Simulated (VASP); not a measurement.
Wanted: the native input for a VASP 6.6.1 run.

* Task: single point
* Functional: PBE
* Potentials or basis: VASP PAW PBE potentials, release 64 (H, Pb_d, N, O)
* Cutoff: 520 eV
* k mesh: 3 × 3 × 2
* Occupations: fermi-dirac, width 0.05 eV
* Spin: no spin polarisation
* Dipole correction: no
* Further INCAR settings: ALGO = Normal; EDIFF = 1e-06; NBANDS = 31

The structure of HPbNO4 lies in POSCAR:

```
HPbNO4
1.0
    4.2040700000      0.0000000000      0.0000000000
    2.0217200000      3.8395200000      0.0000000000
    2.0468600000      1.2790000000      6.2813200000
H Pb N O
1 1 1 4
Direct
    0.8813554813      0.6513516602      0.6364036540
    0.1477795757      0.9270704089      0.8829004095
    0.2507577501      0.2923760907      0.3009391338
    0.8127395932      0.6702127751      0.7857690740
    0.3770421366      0.2301049524      0.1156242637
    0.3114136743      0.0343600222      0.4533870269
    0.0653819237      0.6017709919      0.3316960448
```

The input as run:

INCAR

```
ALGO = Normal
EDIFF = 1E-6
ENCUT = 520
GGA = PE
GGA_COMPAT = F
ISIF = 2
ISMEAR = -1
LASPH = T
LCHARG = F
LREAL = F
LWAVE = F
NBANDS = 31
NELM = 120
PREC = Accurate
SIGMA = 0.05
```

KPOINTS

```
k-points
0
Gamma
  3 3 2
```

Potentials or basis: VASP PAW PBE potentials, release 64 (H, Pb_d, N, O).

The run is started by

```sh
$ cat potpaw_PBE.64/H/POTCAR potpaw_PBE.64/Pb_d/POTCAR potpaw_PBE.64/N/POTCAR potpaw_PBE.64/O/POTCAR > POTCAR
$ mpirun -np 1 vasp_std > vasp.out
```

Results of the run:

```json
{
  "Pressure": "2.7 GPa",
  "Largest force": "1.715 eV/Å",
  "Band gap on the k mesh": "3.10 eV"
}
```

Caveat: the k points lie up to 0.57 Å⁻¹ apart; the standard files for N, O and F lose accuracy on very short bonds; spin-orbit coupling is left out, which moves the levels of the heavy elements; forces of over 1 eV/Å act on the atoms, so gaps and moduli don't describe the material at rest.

It took 48 s on 1 thread of Intel Xeon 8481C, on a shared host, peak memory 0.23 GiB.
